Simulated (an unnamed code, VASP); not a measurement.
Mg3BiSb in VASP and in the unnamed code

The input POSCAR:

```
Mg3BiSb
1.0
    0.0000000000      0.0026569319      7.2682503122
    6.8988701977      3.9881547663      0.0014603990
   -6.8988701977      3.9881547663      0.0014603990
Mg Bi Sb
9 3 3
Direct
    0.6316219506      0.3333224939      0.3369042664
    0.6316219506      0.6702375997     -0.0000108394
    0.6316562972     -0.0029069598      0.6637597069
    0.3726385805      0.3296660343      0.9963327010
    0.3708444159      0.6696940213      0.6668243586
    0.3708444159      0.0001576919      0.3363606880
   -0.0016840760     -0.0091516223     -0.0101443529
   -0.0016840760      0.3231889804      0.6575150443
   -0.0018179341      0.6856140407      0.3522807073
    0.2175773647      0.3338712421      0.3324317563
    0.2175773647      0.6657650896      0.0005379087
    0.7847108178      0.3339122444      1.0005789110
    0.2274178976      0.0007677121      0.6674343788
    0.7743375152      0.6662034382      0.6663246602
    0.7743375152     -0.0003420064      0.3328701048
```

File INCAR.step1:

```
SYSTEM = Mg3BiSb
ALGO     = Normal         ! electronic algorithm
EDIFF    = 1E-5           ! SCF threshold, eV
ENCUT    = 520            ! plane-wave cutoff, eV
GGA      = PE             ! functional
ISIF     = 2              ! what is computed and relaxed
ISMEAR   = 0              ! smearing method
KPAR     = 2            
LASPH    = .True.         ! aspherical terms in the spheres
LCHARG   = .False.        ! write CHGCAR
LREAL    = Auto         
LWAVE    = .True.         ! write WAVECAR
NBANDS   = 52             ! bands
NELM     = 80             ! most SCF steps
PREC     = Accurate       ! precision mode
SIGMA    = 0.01           ! smearing width, eV
```

File INCAR.step2:

```
SYSTEM = Mg3BiSb
ALGO     = Normal         ! electronic algorithm
EDIFF    = 1E-7           ! SCF threshold, eV
ENCUT    = 520            ! plane-wave cutoff, eV
GGA      = PE             ! functional
HFSCREEN = 0.2079         ! screening, 1/A
ISIF     = 2              ! what is computed and relaxed
ISMEAR   = 0              ! smearing method
ISTART   = 1            
KPAR     = 2            
LASPH    = .True.         ! aspherical terms in the spheres
LCHARG   = .False.        ! write CHGCAR
LHFCALC  = .True.         ! exact exchange
LREAL    = Auto         
LWAVE    = .False.        ! write WAVECAR
NBANDS   = 52             ! bands
NELM     = 80             ! most SCF steps
PREC     = Accurate       ! precision mode
PRECFOCK = Fast         
SIGMA    = 0.01           ! smearing width, eV
```

File KPOINTS:

```
k-points
0
Gamma
  2 2 2
  0 0 0
```

Input for the unnamed code:

```yaml
crystal:
  lattice:
    - [0.0, 0.0026569319, 7.2682503122]
    - [6.8988701977, 3.9881547663, 0.001460399]
    - [-6.8988701977, 3.9881547663, 0.001460399]
  atoms:
    - { symbol: Mg, position: [0.6316219506, 0.3333224939, 0.3369042664] }
    - { symbol: Mg, position: [0.6316219506, 0.6702375997, -1.08394e-05] }
    - { symbol: Mg, position: [0.6316562972, -0.0029069598, 0.6637597069] }
    - { symbol: Mg, position: [0.3726385805, 0.3296660343, 0.996332701] }
    - { symbol: Mg, position: [0.3708444159, 0.6696940213, 0.6668243586] }
    - { symbol: Mg, position: [0.3708444159, 0.0001576919, 0.336360688] }
    - { symbol: Mg, position: [-0.001684076, -0.0091516223, -0.0101443529] }
    - { symbol: Mg, position: [-0.001684076, 0.3231889804, 0.6575150443] }
    - { symbol: Mg, position: [-0.0018179341, 0.6856140407, 0.3522807073] }
    - { symbol: Bi, position: [0.2175773647, 0.3338712421, 0.3324317563] }
    - { symbol: Bi, position: [0.2175773647, 0.6657650896, 0.0005379087] }
    - { symbol: Sb, position: [0.2274178976, 0.0007677121, 0.6674343788] }
    - { symbol: Bi, position: [0.7847108178, 0.3339122444, 1.000578911] }
    - { symbol: Sb, position: [0.7743375152, 0.6662034382, 0.6663246602] }
    - { symbol: Sb, position: [0.7743375152, -0.0003420064, 0.3328701048] }
basis:
  ecutwfc: 420
kpoints:
  mp_grid: { grid: [2, 2, 2] }
  band_path:
    path:
      - [0.0, 0.0, 0.0]
      - [0.0, -0.03125, 0.03125]
      - [0.335938, 0.166667, 0.416667]
    npoints: 1
hamiltonian:
  xc: hse06
scf:
  occupations: { method: gaussian, width: 0.01 }
  n_extra_bands: 10
output:
  eigenvalues: true
```

Alike in both runs: task single point; functional HSE06; k mesh 2 × 2 × 2; occupations gaussian, width 0.01 eV; no spin polarisation.

```csv
,VASP,unnamed code
version,VASP 6.6.1,unnamed code
potentials or method,"VASP PAW PBE potentials, release 64 (Mg, Bi_d, Sb)","scalar-relativistic, plane waves, PAW"
plane-wave cutoff (eV),520,420
valence electrons in the cell,78,180
```

|  | VASP | unnamed code | unnamed code less VASP |
| --- | --- | --- | --- |
| gap on the k mesh at the Fermi level (eV) | 0.60 | 0.60 | -0.003 |
| least direct gap on the mesh (eV) | 0.60 | 0.60 | -0.003 |

With one functional, cell and mesh, what is left measures potentials, basis and numerics. VASP's potentials hold 78 valence electrons a cell and the unnamed code's 180, so a difference there can come from the potentials and not from the codes.

The k mesh is coarse, so the values compare programs but aren't converged. Neither program's run includes spin-orbit coupling.

How long it took:

|  | VASP | unnamed code |
| --- | --- | --- |
| wall time | not given | 119 s |
| run on | 4 cores (one MPI rank each) | 4 threads |
| processor | Intel Xeon Platinum 8375C (Ice Lake) | Arm Neoverse V2 |
| launch command | `mpirun -np 4 vasp_std > vasp.out` | `dft run input.yaml --threads 4 --pin off --max-ram 10240MiB --backend cpu --events-out ev --progress --plain --runs-dir out` |

Each run was timed once on a host shared with other jobs, which can slow it. A time includes anything else that the run computed. The unnamed code was a development build.
